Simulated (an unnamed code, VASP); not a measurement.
# ZnS: VASP beside the unnamed code

```xyz
4
Lattice="3.8733 0.0000 0.0000 -1.9367 3.3544 0.0000 0.0000 0.0000 6.2457" Properties=species:S:1:pos:R:3 pbc="T T T"
Zn    0.0000    2.2363    0.0337
Zn    1.9367    1.1181    3.1565
S     0.0000    2.2363    2.3710
S     1.9367    1.1181    5.4938
```

Change from the starting cell: strain +0.0175 x Voigt [1, 1, 0, 0, 0, 0], atoms carried along.

Alike in both runs: task single point; functional r2SCAN; k mesh 6 × 6 × 4; occupations gaussian, width 0.05 eV; no spin polarisation.

```csv
,VASP,unnamed code
version,VASP 6.6.1,unnamed code
potentials or method,"VASP PAW PBE potentials, release 64 (Zn, S)","scalar-relativistic, plane waves, PAW"
plane-wave cutoff (eV),520,500
valence electrons in the cell,36,36
```

```csv
,VASP,unnamed code,unnamed code less VASP
gap on the k mesh at the Fermi level (eV),2.65,2.65,-0.007
least direct gap on the mesh (eV),2.65,2.65,-0.007
pressure (GPa),-2.5,-2.5,-0.03
"traceless stress, the component that is largest in VASP (GPa)",1.52,1.50,-0.020
rms of the force components (eV/Å),0.054,0.060,+0.0056
```

VASP's potentials were made for PBE, not for r2SCAN. Atom by atom the forces differ by 0.006 eV/Å (rms over components).

Run times:

|  | VASP | unnamed code |
| --- | --- | --- |
| wall time | not given | 7.2 s |
| run on | 1 core | 1 thread |
| processor | Intel Xeon 6975P-C (Granite Rapids) | Intel Xeon at 2.7 GHz |
| launch command | `mpirun -np 1 vasp_std > vasp.out` | `dft run input.yaml --threads 1 --pin off --max-ram 2560MiB --backend cpu --events-out ev --progress --plain --runs-dir out` |

Each time is that of a single run on a host shared with other jobs, which can slow it. A time includes anything else that the run computed. The unnamed code was a development build. These times show the scale of the cost.
